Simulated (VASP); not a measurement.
Write the native input for VASP 6.6.1 that does the following.

```yaml
Task: single point
Functional: LDA
Potentials_or_basis: VASP PAW LDA potentials, release 64 (Zn, Si, P)
Cutoff: 500 eV
k_mesh: 8 × 8 × 8
Occupations: gaussian, width 0.02 eV
Spin: no spin polarisation
Dipole_correction: no
Further_INCAR_settings: ALGO = Normal; EDIFF = 1e-06; NBANDS = 36
```

The structure of ZnSiP2 lies in POSCAR:

```
ZnSiP2
1.0
   -2.6530359928      2.6530359928      5.1913418616
    2.6530359928     -2.6530359928      5.1913418616
    2.6530359928      2.6530359928     -5.1913418616
Zn Si P
2 2 4
Direct
    0.0000000000      0.0000000000      0.0000000000
    0.7500000000      0.2500000000      0.5000000000
    0.5000000000      0.5000000000      0.0000000000
    0.2500000000      0.7500000000      0.5000000000
    0.3750000000      0.3878664051      0.5128664051
    0.8750000000      0.8621335949      0.4871335949
    0.6121335949      0.1250000000      0.9871335949
    0.1378664051      0.6250000000      0.0128664051
```

The input as run:

INCAR

```
PREC = Accurate ; ENCUT = 500
EDIFF = 1E-6 ; ISMEAR = 0
SIGMA = 0.02 ; LREAL = F
LASPH = T ; NELM = 120
ALGO = Normal ; ISIF = 2
LWAVE = F ; LCHARG = F
GGA = CA ; NBANDS = 36
GGA_COMPAT = F
```

KPOINTS

```
Automatic mesh
0
Gamma
  8 8 8
```

Potentials or basis: VASP PAW LDA potentials, release 64 (Zn, Si, P).

Launch:

```console
$ cat potpaw_LDA.64/Zn/POTCAR potpaw_LDA.64/Si/POTCAR potpaw_LDA.64/P/POTCAR > POTCAR
$ mpirun -np 1 vasp_std > vasp.out
```

It gave:

The pressure is 0.1 GPa. The largest force is 0.033 eV/Å and the band gap on the k mesh is 1.12 eV.

Run time: 5.2 min on 1 thread of Oxide Virtual Turin-like Processor, on a shared host, peak memory 0.38 GiB.
